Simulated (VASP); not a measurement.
Here is a VASP 6.6.1 calculation.

File INCAR:

```
SYSTEM = WSe2
ALGO = Normal
DIPOL = 0.5 0.5 0.384
EDIFF = 1E-6
ENCUT = 400
GGA = PE
GGA_COMPAT = .False.
IDIPOL = 3
ISIF = 2
ISMEAR = 0
IVDW = 12
LASPH = .True.
LCHARG = .True.
LDIPOL = .True.
LELF = .True.
LREAL = .False.
LVACPOTAV = .True.
LVHAR = .True.
LWAVE = .False.
NBANDS = 35
NELM = 120
NELMDL = -8
PREC = Accurate
SIGMA = 0.1
```

KPOINTS

```
k-points
0
Gamma
  12 12 1
  0 0 0
```

The input POSCAR:

```
WSe2
1.0
    3.2437930916      0.0000000000      0.0000000000
   -1.6218965458      2.8092072219      0.0000000000
    0.0000000000      0.0000000000     24.4567227033
W Se
2 4
Direct
    0.0000000000      0.0000000000      0.2551110691
   -0.3333333333      0.3333333333      0.5122330649
    0.3333333333      0.6666666667      0.3262236502
    0.6666666667      0.3333333333      0.1839984880
    0.0000000000      1.0000000000      0.5833456460
    0.3333333333      0.6666666667      0.4411204838
```

Potentials or basis: VASP PAW PBE potentials, release 64 (W_sv, Se).

Run with:

```bash
$ cat potpaw_PBE.64/W_sv/POTCAR potpaw_PBE.64/Se/POTCAR > POTCAR
$ mpirun -np 1 vasp_std > vasp.out
```

**Question.** What does it give for the dispersion energy per atom?

**Answer.** -0.417 eV.

**Question.** Estimate the band gap on the k mesh.

**Answer.** Zero (bands 26 and 27 overlap by 0.39 eV).

**Question.** Estimate the largest force.

**Answer.** 1.105 eV/Å.

Forces in eV/Å, atoms in the order of the input:
```
W    0.000  0.000 -0.101
W    0.000  0.000  0.101
Se   0.000  0.000 -1.105
Se   0.000  0.000 -0.007
Se   0.000  0.000  0.007
Se   0.000  0.000  1.105
```

Caveat: spin-orbit coupling is left out, which moves the levels of the heavy elements.

Cost: the PBE+D3(BJ) single point behind this (6 atoms in its input) took 5.1 min of wall time on one MPI rank of Intel Xeon (Emerald Rapids). The host was shared with other jobs.
